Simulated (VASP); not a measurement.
# B2C (Cmmm) in VASP: a series of runs

The runs below take B2C through single point, relaxation of cell and atoms, with PBE.

All numbers are computed with VASP 6.6.1; they aren't measurements. Logs are shortened: lines on timing, memory, paths and dates and some standing lists are left out, and cuts for length are marked.

### 1 The cell of the first run

It takes space group Cmmm (No. 65, orthorhombic). Conventional cell: a = 2.572 Å, b = 7.821 Å, c = 3.434 Å, α = 90.00°, β = 90.00°, γ = 90.00°. B (site symmetry mm2) has 2 C at 1.55 Å and 2 B at 1.69 to 1.75 Å within 2.1 Å. C (site symmetry mmm) has 4 B at 1.55 Å within 2.1 Å.

The cell was generated, and may not be a known phase.

### 2 Single point, PBE

Contents of INCAR:

```
SYSTEM = B2C
ALGO = Normal ; EDIFF = 1E-7
ENCUT = 520 ; GGA = PE
ISIF = 2 ; ISMEAR = 0
LASPH = .True. ; LCHARG = .False.
LREAL = .False. ; LWAVE = .False.
NBANDS = 12 ; NELM = 80
PREC = Accurate ; SIGMA = 0.1
```

Contents of KPOINTS:

```
k-points
0
Gamma
  14 14 10
  0 0 0
```

Contents of POSCAR:

```
B2C
1.0
    1.2860714256     -3.9107467932      0.0000000000
    1.2860714256      3.9107467932      0.0000000000
    0.0000000000      0.0000000000      3.4336967301
B C
2 1
Direct
    0.5000000000      0.5000000000      0.2454923769
    0.5000000000      0.5000000000      0.7545076231
    0.0000000000      0.0000000000      0.5000000000
```

Potentials or basis: VASP PAW PBE potentials, release 64 (B, C).

Launch:

```sh
$ cat potpaw_PBE.64/B/POTCAR potpaw_PBE.64/C/POTCAR > POTCAR
$ mpirun -np 1 vasp_std > vasp.out
```

OUTCAR:

```text
SYSTEM = B2C
   EDIFF = 1E-7
   ENCUT = 520
   GGA = PE
   ISIF = 2
   ISMEAR = 0
   LASPH = .True.
   LREAL = .False.
   NELM = 80
   PREC = Accurate

 ion  position               nearest neighbor table
   1  0.500  0.500  0.245-   3 1.55   3 1.55   2 1.69   2 1.75
   2  0.500  0.500  0.755-   3 1.55   3 1.55   1 1.69   1 1.75
   3  0.000  0.000  0.500-   1 1.55   2 1.55   1 1.55   2 1.55

  LATTYP: Found a base centered orthorhombic cell.
 ALAT       =     2.5721428512
 B/A-ratio  =     3.0408472775
 C/A-ratio  =     1.3349556882

  Lattice vectors:

 A1 = (   1.2860714256,  -3.9107467932,   0.0000000000)
 A2 = (   1.2860714256,   3.9107467932,   0.0000000000)
 A3 = (   0.0000000000,   0.0000000000,   3.4336967301)

Analysis of symmetry for initial positions (statically):
=====================================================================
 Subroutine PRICEL returns:
 Original cell was already a primitive cell.

 Routine SETGRP: Setting up the symmetry group for a
 base centered orthorhombic supercell.

 Subroutine GETGRP returns: Found  8 space group operations
 (whereof  8 operations were pure point group operations)
 out of a pool of  8 trial point group operations.

The static configuration has the point symmetry D_2h.

Analysis of symmetry for dynamics (positions and initial velocities):
=====================================================================
 Subroutine PRICEL returns:
 Original cell was already a primitive cell.

 Routine SETGRP: Setting up the symmetry group for a
 base centered orthorhombic supercell.

 Subroutine GETGRP returns: Found  8 space group operations
 (whereof  8 operations were pure point group operations)
 out of a pool of  8 trial point group operations.

The dynamic configuration has the point symmetry D_2h.

 Subroutine INISYM returns: Found  8 space group operations
 (whereof  8 operations are pure point group operations),
 and found     1 'primitive' translations

----------------------------------------------------------------------------------------

                                     Primitive cell

  volume of cell :      34.5396

  direct lattice vectors                    reciprocal lattice vectors
     1.286071426 -3.910746793  0.000000000     0.388780895 -0.127852819  0.000000000
     1.286071426  3.910746793  0.000000000     0.388780895  0.127852819  0.000000000
     0.000000000  0.000000000  3.433696730     0.000000000  0.000000000  0.291231311

  length of vectors
     4.116785177  4.116785177  3.433696730     0.409263885  0.409263885  0.291231311

  position of ions in fractional coordinates (direct lattice)
     0.500000000  0.500000000  0.245492377
     0.500000000  0.500000000  0.754507623
     0.000000000  0.000000000  0.500000000

  ion indices of the primitive-cell ions
   primitive index   ion index
                 1           1
                 2           2
                 3           3

----------------------------------------------------------------------------------------

 KPOINTS: k-points

Automatic generation of k-mesh.
 Grid dimensions read from file:
 generate k-points for:   14   14   10

 Generating k-lattice:

  Cartesian coordinates                     Fractional coordinates (reciprocal lattice)
     0.027770064 -0.009132344  0.000000000     0.071428571 -0.000000000  0.000000000
     0.027770064  0.009132344  0.000000000    -0.000000000  0.071428571  0.000000000
     0.000000000  0.000000000  0.029123131     0.000000000  0.000000000  0.100000000

  Length of vectors
     0.029233135  0.029233135  0.029123131

  Shift w.r.t. Gamma in fractional coordinates (k-lattice)
     0.000000000  0.000000000  0.000000000

 Subroutine IBZKPT returns following result:
 ===========================================

 Found    342 irreducible k-points:

 Following reciprocal coordinates:
            Coordinates               Weight
  0.000000  0.000000  0.000000      1.000000
  0.071429 -0.000000  0.000000      4.000000
  0.142857 -0.000000  0.000000      4.000000
  0.214286  0.000000  0.000000      4.000000
  0.285714 -0.000000  0.000000      4.000000
  0.357143 -0.000000  0.000000      4.000000
[... 16 lines left out ...]
  0.214286  0.142857  0.000000      4.000000
  0.285714  0.142857  0.000000      4.000000
 [... further k-points ...]
   k-points           NKPTS =    342   k-points in BZ     NKDIM =    342   number of bands    NBANDS=     12
   number of dos      NEDOS =    301   number of ions     NIONS =      3
   total plane-waves  NPLWV =  28672
   dimension x,y,z NGX =    32 NGY =   32 NGZ =   28
   dimension x,y,z NGXF=    64 NGYF=   64 NGZF=   56
   ions per type =               2   1
   NGX,Y,Z   is equivalent  to a cutoff of  12.92, 12.92, 13.56 a.u.
   NGXF,Y,Z  is equivalent  to a cutoff of  25.84, 25.84, 27.11 a.u.
 SYSTEM =  B2C
   PREC   = accura    normal or accurate (medium, high low for compatibility)
   ISTART =      0    job   : 0-new  1-cont  2-samecut
   ICHARG =      2    charge: 1-file 2-atom 10-const
   ISPIN  =      1    spin polarized calculation?
   LNONCOLLINEAR =      F non collinear calculations
   LSORBIT =      F    spin-orbit coupling
   LASPH  =      T    aspherical Exc in radial PAW
   ENCUT  =  520.0 eV  38.22 Ry    6.18 a.u.   7.65  7.65  6.38*2*pi/ulx,y,z
   NELM   =     80;   NELMIN=  2; NELMDL= -5     # of ELM steps
   EDIFF  = 0.1E-06   stopping-criterion for ELM
   LREAL  =      F    real-space projection
   EDIFFG = 0.1E-05   stopping-criterion for IOM
   NSW    =      0    number of steps for IOM
   IBRION =     -1    ionic relax: 0-MD 1-quasi-New 2-CG
   NFREE  =      0    steps in history (QN), initial steepest desc. (CG)
   ISIF   =      2    stress and relaxation
   ISYM   =      2    0-nonsym 1-usesym 2-fastsym
   POTIM  = 0.5000    time-step for ionic-motion
   TEBEG  =    0.0;   TEEND  =   0.0 temperature during run
   PSTRESS=    0.0 pullay stress
   NELECT =      10.0000    total number of electrons
   NUPDOWN=      -1.0000    fix difference up-down
   EMIN   =  10.00;   EMAX   =-10.00  energy-range for DOS
   EFERMI =   0.00;   METHOD = LEGACY
   ISMEAR =     0;   SIGMA  =   0.10  broadening in eV -4-tet -1-fermi 0-gaus
   EFERMI_NEDOS =   21; number of points for ismear=-14 and -15
   IALGO  =     38    algorithm
   IMIX   =      4    mixing-type and parameters
     AMIX     =   0.40;   BMIX     =  1.00
     AMIX_MAG =   1.60;   BMIX_MAG =  1.00
  volume/ion in A,a.u.               =      11.51        77.69
  Fermi-wavevector in a.u.,A,eV,Ry     =   1.083019  2.046608 15.958673  1.172929
  Thomas-Fermi vector in A             =   2.219074
   LORBIT       =      0    0 simple, 1 ext, 2 COOP (PROOUT), +10 PAW based schemes
   GGA     = PE    functional components
   LHFCALC =     F    Hartree Fock is set to
   AEXX    =    0.0000 exact exchange contribution
   IVDW    =     0    specifies the selected vdW correction
   LEPSILON=     F    determine dielectric tensor
   LRPA    =     F    only Hartree local field effects (RPA)
 non-spin polarized calculation
 Gauss-broadening in eV      SIGMA  =   0.10
  energy-cutoff  :      520.00
  volume of cell :       34.54
 maximum number of plane-waves:       946
   NGX = 15   NGY = 15   NGZ = 13

 number of electron      10.0000001 magnetization

 Free energy of the ion-electron system (eV)
  ---------------------------------------------------
  ext. energy  EPLUGINS =         0.00000000
  ---------------------------------------------------
  free energy    TOTEN  =       -21.22387442 eV

  energy without entropy =      -21.22204067  energy(sigma->0) =      -21.22295755

 E-fermi :   2.2991     XC(G=0):  -8.9195

 val. band max:        2.2923429533   @ k =  -0.2143   0.2143   0.5000
 cond. band min:       2.3218266582   @ k =   0.2857   0.2143   0.2000
 fundamental gap:      0.0294837050
 Fermi energy:         2.2991022116

 k-point     1 :       0.0000    0.0000    0.0000
  band No.  band energies     occupation
      1     -13.9478      2.00000
      2      -3.5838      2.00000
      3      -2.8862      2.00000
      4      -2.4063      2.00000
      5      -2.1441      2.00000
      6       6.2015      0.00000
      7       8.7048      0.00000
      8       9.0468      0.00000
      9      10.0256      0.00000
     10      11.0489      0.00000
     11      15.2225      0.00000
     12      16.1918      0.00000

 k-point     2 :       0.0714   -0.0000    0.0000
  band No.  band energies     occupation
      1     -13.8664      2.00000
      2      -3.5824      2.00000
      3      -2.7971      2.00000
      4      -2.4586      2.00000
      5      -2.3858      2.00000
      6       6.3554      0.00000
      7       8.7623      0.00000
      8       8.8648      0.00000
      9      10.5153      0.00000
     10      10.7184      0.00000
     11      15.1763      0.00000
     12      15.6419      0.00000

 k-point     3 :       0.1429   -0.0000    0.0000
  band No.  band energies     occupation
      1     -13.6224      2.00000
      2      -3.8993      2.00000
      3      -2.9332      2.00000
      4      -2.5215      2.00000
      5      -2.3276      2.00000
      6       6.7866      0.00000
      7       8.2865      0.00000
      8       8.9281      0.00000
      9       9.9969      0.00000
     10      11.8062      0.00000
     11      13.6083      0.00000
     12      16.2971      0.00000
[... 286 lines left out ...]
 k-point    23 :       0.2143    0.1429    0.0000
  band No.  band energies     occupation
      1     -11.9648      2.00000
      2      -7.6174      2.00000
      3      -2.1895      2.00000
      4      -2.0602      2.00000
      5      -0.3208      2.00000
      6       4.1386      0.00000
      7       7.9121      0.00000
      8       8.8073      0.00000
      9       9.4560      0.00000
     10      10.0716      0.00000
     11      15.4538      0.00000
     12      17.5332      0.00000

 k-point    24 :       0.2857    0.1429    0.0000
  band No.  band energies     occupation
      1     -11.1066      2.00000
      2      -8.8549      2.00000
      3      -1.9903      2.00000
      4      -1.9154      2.00000
      5       0.7287      2.00000
      6       2.5925      0.00003
      7       7.5726      0.00000
      8       8.5351      0.00000
      9      10.1914      0.00000
     10      10.3041      0.00000
     11      15.0687      0.00000
     12      18.2635      0.00000

 [... further k-points ...]

------------------------ aborting loop because EDIFF is reached ----------------------------------------

  FORCE on cell =-STRESS in cart. coord.  units (eV):
  Direction    XX          YY          ZZ          XY          YZ          ZX
  --------------------------------------------------------------------------------------
  -------------------------------------------------------------------------------------
  Total        0.0660369     -0.0068166      0.0005774     -0.0000000      0.0000000      0.0000000
  in kB        3.0632363     -0.3161984      0.0267821     -0.0000000      0.0000000      0.0000000
  external PRESSURE =       0.9246067 kB  Pullay stress =       0.0000000 kB

 VOLUME and BASIS-vectors are now :
 -----------------------------------------------------------------------------
  energy-cutoff  :      520.00
  volume of cell :       34.54
      direct lattice vectors                 reciprocal lattice vectors
     1.286071426 -3.910746793  0.000000000     0.388780895 -0.127852819  0.000000000
     1.286071426  3.910746793  0.000000000     0.388780895  0.127852819  0.000000000
     0.000000000  0.000000000  3.433696730     0.000000000  0.000000000  0.291231311

 POSITION                                       TOTAL-FORCE (eV/Angst)
 -----------------------------------------------------------------------------------
      1.28607      0.00000      0.84295         0.000000      0.000000     -0.022790
      1.28607      0.00000      2.59075         0.000000      0.000000      0.022790
      0.00000      0.00000      1.71685        -0.000000      0.000000      0.000000
 -----------------------------------------------------------------------------------
    total drift:                                0.000000     -0.000000      0.000000

  FREE ENERGIE OF THE ION-ELECTRON SYSTEM (eV)
  ---------------------------------------------------
  free  energy   TOTEN  =       -21.2238744209 eV

  energy  without entropy=      -21.2220406722  energy(sigma->0) =      -21.22295755
```

Run time: 56 s. Hardware: 1 thread of Intel Xeon 6975P-C (Granite Rapids), shared host; peak memory 0.26 GiB.

What came out:

- Free energy: -21.2239 eV
- Pressure: 0.1 GPa
- Largest force: 0.023 eV/Å
- Band gap on the k mesh: zero (bands 5 and 6 overlap by 1.51 eV)

Forces in eV/Å, atoms in the order of the input:
```
B    0.000  0.000 -0.023
B    0.000  0.000  0.023
C    0.000  0.000  0.000
```

[end of part 1 of 2]

The gap in the log of VASP goes by the Fermi energy; the results here count the filled bands.